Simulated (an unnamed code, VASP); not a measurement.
**Two plane-wave programs on GaN**

POSCAR

```
GaN
1.0
    0.0224895254      2.2714420690      2.2714420690
    2.2714420690      0.0224895254      2.2714420690
    2.2714420690      2.2714420690      0.0224895254
Ga N
1 1
Direct
    0.0006617303      0.0006617303      0.0006617303
    0.2493382697      0.2493382697      0.2493382697
```

File INCAR.step1:

```
PREC = Accurate
ENCUT = 520
EDIFF = 1E-5
ISMEAR = 0
SIGMA = 0.01
LREAL = False
LASPH = True
NELM = 80
ALGO = Normal
ISIF = 2
LWAVE = True
LCHARG = False
NBANDS = 16
GGA = PE
```

File INCAR.step2:

```
PREC = Accurate
ENCUT = 520
EDIFF = 1E-6
ISMEAR = 0
SIGMA = 0.01
LREAL = False
LASPH = True
NELM = 80
ALGO = Normal
ISIF = 2
LWAVE = False
LCHARG = False
GGA = PE
LHFCALC = True
HFSCREEN = 0.2079
PRECFOCK = Normal
NBANDS = 16
ISTART = 1
```

The input KPOINTS:

```
regular mesh
0
Gamma
  6 6 6
```

Input for the unnamed code:

```yaml
crystal:
  lattice:
    - [0.0224895254, 2.271442069, 2.271442069]
    - [2.271442069, 0.0224895254, 2.271442069]
    - [2.271442069, 2.271442069, 0.0224895254]
  atoms:
    - { symbol: Ga, position: [0.0006617303, 0.0006617303, 0.0006617303] }
    - { symbol: "N", position: [0.2493382697, 0.2493382697, 0.2493382697] }
kpoints:
  mp_grid: { grid: [6, 6, 6] }
  band_path:
    path:
      - [0.0, 0.0, 0.0]
      - [-0.5, -0.5, 0.0]
      - [-0.375, -0.375, 0.25]
      - [-0.375, 0.0, 0.375]
      - [0.0, 0.0, 0.5]
      - [-0.5, -0.25, 0.25]
    npoints: 1
hamiltonian:
  xc: hse06
scf:
  occupations: { method: fixed }
  n_extra_bands: 4
output:
  forces: true
  stress: true
  eigenvalues: true
```

Change from the starting cell: shear_111 strain +1.5%.

Alike in both runs: task single point; functional HSE06; k mesh 6 × 6 × 6; no spin polarisation.

```csv
,VASP,unnamed code
version,VASP 6.6.1,unnamed code
potentials or method,"VASP PAW PBE potentials, release 64 (Ga_d, N)","plane waves, PAW"
plane-wave cutoff (eV),520,420
occupations,"gaussian, width 0.01 eV",fixed
valence electrons in the cell,18,18
```

```tsv
	VASP	unnamed code	unnamed code less VASP
gap on the k mesh at the Fermi level (eV)	2.87	2.86	-0.015
pressure (GPa)	-2.9	-2.9	+0.02
traceless stress, the component that is largest in VASP (GPa)	-1.61	-1.61	+0.003
```

The unnamed code's warnings: stress exchange threshold loose, stress scf threshold loose.
